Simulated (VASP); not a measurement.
**B: single point with LDA**

B:

```
B
1.0
     2.51304    0.00000    0.00000
    -1.25652    2.17635    0.00000
     0.00000    0.00000    2.88985
B
4
Direct
  0.00000 0.00000 0.25000
  0.00000 0.00000 0.75000
  0.33333 0.66667 0.25000
  0.66667 0.33333 0.75000
```

This isn't the form of B at room conditions, which is rhombohedral.

```json
{"Program": "VASP 6.6.1", "Task": "single point", "Functional": "LDA", "Potentials or basis": "VASP PAW LDA potentials, release 64 (B)", "Cutoff": "500 eV", "k mesh": "16 × 16 × 6", "Occupations": "fermi-dirac, width 0.08 eV", "Spin": "no spin polarisation"}
```

| Quantity | Value |
| --- | --- |
| Pressure | 331.4 GPa |
| Band gap on the k mesh | zero (bands 6 and 7 overlap by 2.07 eV) |

Stress tensor (GPa, compression positive):
```
331.67   0.00   0.00
  0.00 331.67   0.00
  0.00   0.00 331.00
```

Levels at points of the mesh, in eV from the Fermi level:
```
           k point  band 2  band 3  band 4  band 5  band 6  band 7  band 8  band 9  band 10  band 11
(0.00, 0.00, 0.00)  -13.74   -4.83   -4.83   -4.01   -1.09   -1.09    7.52    9.80     9.80    11.43
(0.50, 0.00, 0.00)  -17.29  -10.01   -8.82   -3.25   -1.87   -0.20    1.24    2.15     6.40    15.53
(0.00, 0.00, 0.50)  -19.84   -1.91   -1.91   -1.91   -1.91    6.56    6.56    6.72     6.72     6.72
(0.50, 0.00, 0.50)  -14.98  -12.93  -12.93   -6.08   -6.08    3.07    3.07    9.15     9.15    17.04
```

Wall time 15 s on 1 thread of Intel Xeon 8481C, with other jobs on the host, peak memory 0.12 GiB.

Caveat: the k points lie up to 0.36 Å⁻¹ apart, too coarse for converged energies and pressures of a metal.
